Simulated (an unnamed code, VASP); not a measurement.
## Two plane-wave programs on Sn

```
Sn
1.0
    -1.86623    1.86623    1.92307
     1.86623   -1.86623    1.92307
     1.86623    1.86623   -1.92307
Sn
1
Direct
  0.00000 0.00000 0.00000
```

Change from the starting cell: strain -0.015 along x and y, +0.015 along z, atoms carried along.

Alike in both runs: task single point; functional PBEsol; k mesh 18 × 18 × 18; occupations gaussian, width 0.15 eV; no spin polarisation.

```csv
,VASP,unnamed code
version,VASP 6.6.1,unnamed code
potentials or method,"VASP PAW PBE potentials, release 64 (Sn_d)","scalar-relativistic, plane waves, PAW"
plane-wave cutoff (eV),520,420
valence electrons in the cell,14,14
```

```tsv
	VASP	unnamed code	unnamed code less VASP
gap on the k mesh at the Fermi level (eV)	none	none	-
pressure (GPa)	-1.2	-1.2	+0.01
traceless stress, the component that is largest in VASP (GPa)	0.46	0.46	+0.001
```

VASP's potentials were made for PBE, not for PBEsol. A gap of «none» marks a metal or a gap that the smearing closes. The functional is the same, so the differences come from potentials, cutoffs and numerics.

Time and hardware:

|  | VASP | unnamed code |
| --- | --- | --- |
| wall time | not given | 15 s |
| run on | 1 core | 1 thread |
| processor | Intel Xeon 6975P-C (Granite Rapids) | Intel Xeon at 2.5 GHz (Skylake/Cascade Lake) |
| launch command | `mpirun -np 1 vasp_std > vasp.out` | `dft run input.yaml --threads 1 --pin off --max-ram 2560MiB --backend cpu --events-out ev --progress --plain --runs-dir out` |

Each run was timed once on a shared host, so it is rough. A run may also have computed things that aren't shown. The unnamed code was a development build.
